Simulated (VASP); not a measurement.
Here is a VASP 6.6.1 calculation.

INCAR

```
PREC = Accurate
ENCUT = 500
EDIFF = 1E-6
ISMEAR = 0
SIGMA = 0.2
LREAL = F
LASPH = T
NELM = 120
ALGO = Normal
ISIF = 2
LWAVE = F
LCHARG = F
GGA = PE
NBANDS = 39
GGA_COMPAT = F
```

File KPOINTS:

```
regular mesh
0
Gamma
  5 5 2
```

Contents of POSCAR:

```
Hf2Ge3
1.0
    3.7715670873      0.0000000000      0.0000000000
   -1.8857835437      3.2662729097      0.0000000000
    0.0000000000      0.0000000000      9.0539983249
Hf Ge
2 3
Direct
    0.0000000000      0.0000000000      0.8299771156
    0.0000000000      0.0000000000      0.1700228844
    0.3333333333      0.6666666667      0.6622462695
    0.6666666667      0.3333333333      0.3377537305
    0.0000000000      0.0000000000      0.5000000000
```

Potentials or basis: VASP PAW PBE potentials, release 64 (Hf_pv, Ge_d).

Command:

```bash
$ cat potpaw_PBE.64/Hf_pv/POTCAR potpaw_PBE.64/Ge_d/POTCAR > POTCAR
$ mpirun -np 1 vasp_std > vasp.out
```

(1) What does it give for the pressure?

(2) Estimate the band gap on the k mesh.

(3) Estimate the largest force.

## Answers

(1) -0.1 GPa.

(2) zero (bands 31 and 32 overlap by 0.88 eV).

(3) 0.023 eV/Å.

Caveat: the k points lie up to 0.38 Å⁻¹ apart, too coarse for converged energies and pressures of a metal; spin-orbit coupling is left out, which moves the levels of the heavy elements.

Timing: the PBE single point behind this (5 atoms in its input) took 46 s of wall time on one MPI rank of Intel Xeon 8481C. The host was shared with other jobs.
